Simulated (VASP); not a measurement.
A run of VASP 6.6.1 is set up as follows.

Contents of INCAR:

```
PREC = Accurate
ENCUT = 500
EDIFF = 1E-6
ISMEAR = 0
SIGMA = 0.1
LREAL = False
LASPH = True
NELM = 120
ALGO = Normal
ISIF = 2
LWAVE = False
LCHARG = False
GGA = PE
IVDW = 12
NBANDS = 12
GGA_COMPAT = False
```

Contents of KPOINTS:

```
regular mesh
0
Gamma
  18 18 18
```

File POSCAR:

```
Au
1.0
   -1.6288465436      1.6288465436      1.6288465436
    1.6288465436     -1.6288465436      1.6288465436
    1.6288465436      1.6288465436     -1.6288465436
Au
1
Direct
    0.0000000000      0.0000000000      0.0000000000
```

Potentials or basis: VASP PAW PBE potentials, release 64 (Au).

The run is started by

```bash
$ cat potpaw_PBE.64/Au/POTCAR > POTCAR
$ mpirun -np 1 vasp_std > vasp.out
```

Question: Predict the dispersion energy per atom.

Answer: -0.655 eV.

Question: Predict the pressure.

Answer: -0.3 GPa.

Question: Estimate the band gap on the k mesh.

Answer: Zero (an odd number of electrons rules out a gap without spin polarisation).

Caveat: spin-orbit coupling is left out, which moves the levels of the heavy elements.

Run time: the PBE+D3(BJ) single point behind this took 40 s (wall time) on one MPI rank of Intel Xeon 8481C. The host was shared with other jobs.
